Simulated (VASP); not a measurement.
# CeHO2 (Cmcm) in VASP: single point with r2SCAN

Aim: the single point of CeHO2 with r2SCAN.

All numbers are computed with VASP 6.6.1; they aren't measurements. Logs are shortened: lines on timing, memory, paths and dates and some standing lists are left out, and cuts for length are marked.

### Step 1. The cell of the first run

The structure is orthorhombic, space group Cmcm (No. 63). The conventional cell has a = 5.351 Å, b = 8.592 Å, c = 4.418 Å, α = 90.00°, β = 90.00°, γ = 90.00°. H (site symmetry 2/m) has 4 O at 1.88 Å and 2 H at 2.21 Å within 2.5 Å. O (site symmetry m) has 2 H at 1.88 Å and 1 Ce at 2.45 Å within 2.5 Å. Ce (site symmetry m2m) has 8 O at 2.45 to 2.66 Å and 6 H at 3.16 to 3.19 Å within 3.2 Å.

### Step 2. Single point, r2SCAN

POSCAR reads:

```
CeHO2
1.0
    2.6757270000      4.2961060000      0.0000000000
    2.6757270000     -4.2961060000      0.0000000000
    0.0000000000      0.0000000000     -4.4175180000
H O Ce
2 4 2
Direct
    0.0000000000      0.0000000000      0.0000000000
    0.0000000000      0.0000000000      0.5000000000
    0.3330000000      0.1670000000      0.7500000000
    0.6670000000      0.8330000000      0.2500000000
    0.1670000000      0.3330000000      0.2500000000
    0.8330000000      0.6670000000      0.7500000000
    0.3440000000      0.6560000000      0.7500000000
    0.6560000000      0.3440000000      0.2500000000
```

INCAR.step1 reads:

```
SYSTEM = CeHO2
  PREC = Accurate
  ENCUT = 800
  ISMEAR = 0
  SIGMA = 0.2682
  LREAL = .FALSE.
  LASPH = .TRUE.
  NELM = 200
  NELECT = 52.0
  NBANDS = 35
  GGA = PE
  ALGO = Normal
  EDIFF = 1E-5
  LWAVE = .TRUE.
  LCHARG = .FALSE.
  GGA_COMPAT = .FALSE.
  LMAXMIX = 6
```

INCAR.step2 reads:

```
SYSTEM = CeHO2
  PREC = Accurate
  ENCUT = 800
  EDIFF = 1E-6
  ISMEAR = 0
  SIGMA = 0.2682
  LREAL = .FALSE.
  LASPH = .TRUE.
  NELM = 200
  ALGO = Normal
  ISIF = 2
  LWAVE = .FALSE.
  LCHARG = .FALSE.
  METAGGA = R2SCAN
  LMIXTAU = .TRUE.
  NELECT = 52.0
  NBANDS = 35
  ISTART = 1
  GGA_COMPAT = .FALSE.
  LMAXMIX = 6
```

KPOINTS reads:

```
Automatic mesh
0
G
  4 4 5
  0 0 0
```

Potentials or basis: VASP PAW PBE potentials, release 64 (H, O, Ce).

Command:

```
> cat potpaw_PBE.64/H/POTCAR potpaw_PBE.64/O/POTCAR potpaw_PBE.64/Ce/POTCAR > POTCAR
> cp INCAR.step1 INCAR
> mpirun -np 1 vasp_std > vasp.out
> cp INCAR.step2 INCAR
> mpirun -np 1 vasp_std > vasp.out
```

OUTCAR:

```text
SYSTEM = CeHO2
   PREC = Accurate
   ENCUT = 800
   EDIFF = 1E-6
   ISMEAR = 0
   LREAL = .FALSE.
   LASPH = .TRUE.
   NELM = 200
   ISIF = 2
   METAGGA = R2SCAN
   NELECT = 52.0
   ISTART = 1

 ion  position               nearest neighbor table
   1  0.000  0.000  0.000-
   2  0.000  0.000  0.500-
   3  0.333  0.167  0.750-   7 2.45
   4  0.667  0.833  0.250-   8 2.45
   5  0.167  0.333  0.250-   8 2.45
   6  0.833  0.667  0.750-   7 2.45
   7  0.344  0.656  0.750-   3 2.45   6 2.45
   8  0.656  0.344  0.250-   4 2.45   5 2.45

  LATTYP: Found a base centered orthorhombic cell.
 ALAT       =     5.3514540000
 B/A-ratio  =     1.6055845757
 C/A-ratio  =     0.8254799537

  Lattice vectors:

 A1 = (   2.6757270000,   4.2961060000,   0.0000000000)
 A2 = (   2.6757270000,  -4.2961060000,   0.0000000000)
 A3 = (   0.0000000000,   0.0000000000,  -4.4175180000)

Analysis of symmetry for initial positions (statically):
=====================================================================
 Subroutine PRICEL returns:
 Original cell was already a primitive cell.

 Routine SETGRP: Setting up the symmetry group for a
 base centered orthorhombic supercell.

 Subroutine GETGRP returns: Found  8 space group operations
 (whereof  4 operations were pure point group operations)
 out of a pool of  8 trial point group operations.

The static configuration has the point symmetry C_2h.
 The point group associated with its full space group is D_2h.

Analysis of symmetry for dynamics (positions and initial velocities):
=====================================================================
 Subroutine PRICEL returns:
 Original cell was already a primitive cell.

 Routine SETGRP: Setting up the symmetry group for a
 base centered orthorhombic supercell.

 Subroutine GETGRP returns: Found  8 space group operations
 (whereof  4 operations were pure point group operations)
 out of a pool of  8 trial point group operations.

The dynamic configuration has the point symmetry C_2h.
 The point group associated with its full space group is D_2h.

 Subroutine INISYM returns: Found  8 space group operations
[... 103 lines left out ...]
   ENCUT  =  800.0 eV  58.80 Ry    7.67 a.u.  11.67 11.67 10.19*2*pi/ulx,y,z
   NELM   =    200;   NELMIN=  2; NELMDL=  0     # of ELM steps
   EDIFF  = 0.1E-05   stopping-criterion for ELM
   LREAL  =      F    real-space projection
   EDIFFG = 0.1E-04   stopping-criterion for IOM
   NSW    =      0    number of steps for IOM
   IBRION =     -1    ionic relax: 0-MD 1-quasi-New 2-CG
   NFREE  =      0    steps in history (QN), initial steepest desc. (CG)
   ISIF   =      2    stress and relaxation
   ISYM   =      2    0-nonsym 1-usesym 2-fastsym
   POTIM  = 0.5000    time-step for ionic-motion
   TEBEG  =    0.0;   TEEND  =   0.0 temperature during run
   PSTRESS=    0.0 pullay stress
   NELECT =      52.0000    total number of electrons
   NUPDOWN=      -1.0000    fix difference up-down
   EMIN   =  10.00;   EMAX   =-10.00  energy-range for DOS
   EFERMI =   0.00;   METHOD = LEGACY
   ISMEAR =     0;   SIGMA  =   0.27  broadening in eV -4-tet -1-fermi 0-gaus
   EFERMI_NEDOS =   21; number of points for ismear=-14 and -15
   IALGO  =     38    algorithm
   IMIX   =      4    mixing-type and parameters
     AMIX     =   0.40;   BMIX     =  1.00
     AMIX_MAG =   1.60;   BMIX_MAG =  1.00
  volume/ion in A,a.u.               =      12.70        85.67
  Fermi-wavevector in a.u.,A,eV,Ry     =   1.309687  2.474950 23.337808  1.715280
  Thomas-Fermi vector in A             =   2.440269
   LORBIT       =      0    0 simple, 1 ext, 2 COOP (PROOUT), +10 PAW based schemes
   METAGGA = R2SCAN    functional components
   LHFCALC =     F    Hartree Fock is set to
   AEXX    =    0.0000 exact exchange contribution
   IVDW    =     0    specifies the selected vdW correction
   LEPSILON=     F    determine dielectric tensor
   LRPA    =     F    only Hartree local field effects (RPA)
 non-spin polarized calculation
 Gauss-broadening in eV      SIGMA  =   0.27
  energy-cutoff  :      800.00
  volume of cell :      101.56
 maximum number of plane-waves:      5240
 NGX is ok and might be reduce to    48
   NGX = 23   NGY = 23   NGZ = 21

 number of electron      52.0000003 magnetization

 Free energy of the ion-electron system (eV)
  ---------------------------------------------------
  ext. energy  EPLUGINS =         0.00000000
  ---------------------------------------------------
  free energy    TOTEN  =       -92.58457251 eV

  energy without entropy =      -92.22097491  energy(sigma->0) =      -92.40277371

 E-fermi :   6.9553     XC(G=0): -11.5452

 val. band max:        6.9404968576   @ k =   0.5000  -0.0000   0.2000
 cond. band min:       6.9653781853   @ k =   0.5000   0.2500   0.4000
 fundamental gap:      0.0248813278
 Fermi energy:         6.9553012350

 k-point     1 :       0.0000    0.0000    0.0000
  band No.  band energies     occupation
      1     -29.7618      2.00000
      2     -29.5148      2.00000
      3     -14.1442      2.00000
      4     -13.8201      2.00000
      5     -13.2263      2.00000
      6     -13.0638      2.00000
[... 787 lines left out ...]
     34       7.4872      0.00504
     35       7.4908      0.00475

------------------------ aborting loop because EDIFF is reached ----------------------------------------

  FORCE on cell =-STRESS in cart. coord.  units (eV):
  Direction    XX          YY          ZZ          XY          YZ          ZX
  --------------------------------------------------------------------------------------
  -------------------------------------------------------------------------------------
  Total       12.3518574      4.3336078      9.6840002      0.0000000     -0.0000000      0.0000000
  in kB      194.8577746     68.3651980    152.7707669      0.0000000     -0.0000000      0.0000000
  external PRESSURE =     138.6645798 kB  Pullay stress =       0.0000000 kB

 VOLUME and BASIS-vectors are now :
 -----------------------------------------------------------------------------
  energy-cutoff  :      800.00
  volume of cell :      101.56
      direct lattice vectors                 reciprocal lattice vectors
     2.675727000  4.296106000  0.000000000     0.186865102  0.116384465  0.000000000
     2.675727000 -4.296106000  0.000000000     0.186865102 -0.116384465  0.000000000
     0.000000000  0.000000000 -4.417518000     0.000000000  0.000000000 -0.226371460

 POSITION                                       TOTAL-FORCE (eV/Angst)
 -----------------------------------------------------------------------------------
      0.00000      0.00000      0.00000         0.000000      0.000000     -0.000000
      0.00000      0.00000     -2.20876         0.000000      0.000000     -0.000000
      1.33786      0.71315     -3.31314         0.650306      1.449361     -0.000000
      4.01359     -0.71315     -1.10438        -0.650306     -1.449361      0.000000
      1.33786     -0.71315     -1.10438         0.650306     -1.449361      0.000000
      4.01359      0.71315     -3.31314        -0.650306      1.449361     -0.000000
      2.67573     -1.34039     -3.31314         0.000000      0.370865      0.000000
      2.67573      1.34039     -1.10438         0.000000     -0.370865     -0.000000
 -----------------------------------------------------------------------------------
    total drift:                                0.000000      0.000000      0.000000

  FREE ENERGIE OF THE ION-ELECTRON SYSTEM (eV)
  ---------------------------------------------------
  free  energy   TOTEN  =       -92.5845725055 eV

  energy  without entropy=      -92.2209749126  energy(sigma->0) =      -92.40277371
```

OUTCAR.step1:

```text
SYSTEM = CeHO2
   PREC = Accurate
   ENCUT = 800
   ISMEAR = 0
   LREAL = .FALSE.
   LASPH = .TRUE.
[... 1042 lines left out ...]
      4.01359      0.71315     -3.31314        -0.531055      1.329302      0.000000
      2.67573     -1.34039     -3.31314        -0.000000      0.292873     -0.000000
      2.67573      1.34039     -1.10438        -0.000000     -0.292873      0.000000
 -----------------------------------------------------------------------------------
    total drift:                               -0.000000      0.000000      0.000000

  FREE ENERGIE OF THE ION-ELECTRON SYSTEM (eV)
  ---------------------------------------------------
  free  energy   TOTEN  =       -38.0774438324 eV

  energy  without entropy=      -37.6798424545  energy(sigma->0) =      -37.87864314
```

OSZICAR.step1:

```text
N       E                     dE             d eps       ncg     rms          rms(c)
DAV:   1     0.662151446296E+03    0.66215E+03   -0.29612E+04  1470   0.249E+03
DAV:   2     0.129442920944E+03   -0.53271E+03   -0.49108E+03  1750   0.436E+02
DAV:   3    -0.260330841671E+02   -0.15548E+03   -0.14966E+03  1833   0.221E+02
DAV:   4    -0.442680492866E+02   -0.18235E+02   -0.17612E+02  2389   0.615E+01
DAV:   5    -0.454094553070E+02   -0.11414E+01   -0.11200E+01  2520   0.160E+01    0.230E+01
DAV:   6    -0.420383058842E+02    0.33711E+01   -0.11436E+02  2124   0.421E+01    0.213E+01
DAV:   7    -0.398995859631E+02    0.21387E+01   -0.77880E+01  2421   0.629E+01    0.175E+01
DAV:   8    -0.384030563564E+02    0.14965E+01   -0.10125E+01  2276   0.157E+01    0.105E+01
DAV:   9    -0.385462629852E+02   -0.14321E+00   -0.12443E+01  2380   0.149E+01    0.648E+00
DAV:  10    -0.380846217592E+02    0.46164E+00   -0.23270E+00  2721   0.853E+00    0.198E+00
DAV:  11    -0.380752202669E+02    0.94015E-02   -0.34101E-01  2364   0.266E+00    0.604E-01
DAV:  12    -0.380819282394E+02   -0.67080E-02   -0.38489E-02  2844   0.934E-01    0.836E-01
DAV:  13    -0.380785505698E+02    0.33777E-02   -0.15180E-02  2372   0.660E-01    0.337E-01
DAV:  14    -0.380775751591E+02    0.97541E-03   -0.23084E-02  2588   0.620E-01    0.145E-01
DAV:  15    -0.380774211315E+02    0.15403E-03   -0.18402E-03  2260   0.200E-01    0.575E-02
DAV:  16    -0.380774532889E+02   -0.32157E-04   -0.33368E-04  2340   0.485E-02    0.511E-02
DAV:  17    -0.380774376334E+02    0.15656E-04   -0.27378E-04  1988   0.563E-02    0.159E-02
DAV:  18    -0.380774438324E+02   -0.61990E-05   -0.98998E-05  1452   0.250E-02
   1 F= -.38077444E+02 E0= -.37878643E+02  d E =-.397601E+00
```

Wall time 11 min (1 thread of Intel Xeon Platinum 8375C at 2.90GHz (Ice Lake), shared host); peak memory 0.43 GiB.

What came out:

```
Free energy   : -92.5846 eV
Largest force : 1.589 eV/Å
```

Forces on the atoms (eV/Å):
```
H    0.000  0.000  0.000
H    0.000  0.000  0.000
O    0.650  1.449  0.000
O   -0.650 -1.449  0.000
O    0.650 -1.449  0.000
O   -0.650  1.449  0.000
Ce   0.000  0.371  0.000
Ce   0.000 -0.371  0.000
```

Levels at points of the mesh, in eV from the Fermi level:
| k point | band 23 | band 24 | band 25 | band 26 | band 27 | band 28 | band 29 | band 30 |
| --- | --- | --- | --- | --- | --- | --- | --- | --- |
| (0.00, 0.00, 0.00) | -3.26 | -2.74 | -1.51 | -0.85 | -0.69 | 0.38 | 0.38 | 0.47 |
| (0.50, 0.00, 0.00) | -4.06 | -3.31 | 0.04 | 0.05 | 0.09 | 0.22 | 0.32 | 0.42 |
| (0.50, 0.50, 0.00) | -3.20 | -2.69 | 0.04 | 0.05 | 0.12 | 0.22 | 0.33 | 0.37 |

Caveat: the cell carries a net charge on a neutralising background, which shifts energy and pressure; the cell is charged against a uniform background, so pressure and absolute levels hang on convention; so wide a smearing shifts energies and pressures; the PAW data sets were made with another functional, which shifts forces and pressure a little; spin-orbit coupling is left out, which moves the levels of the heavy elements; the run has no spin polarisation; semilocal functionals describe open f shells poorly, which spoils levels, moments and volumes. Spin polarisation is off, so any magnetic state and its effect on volume and gap are missing.
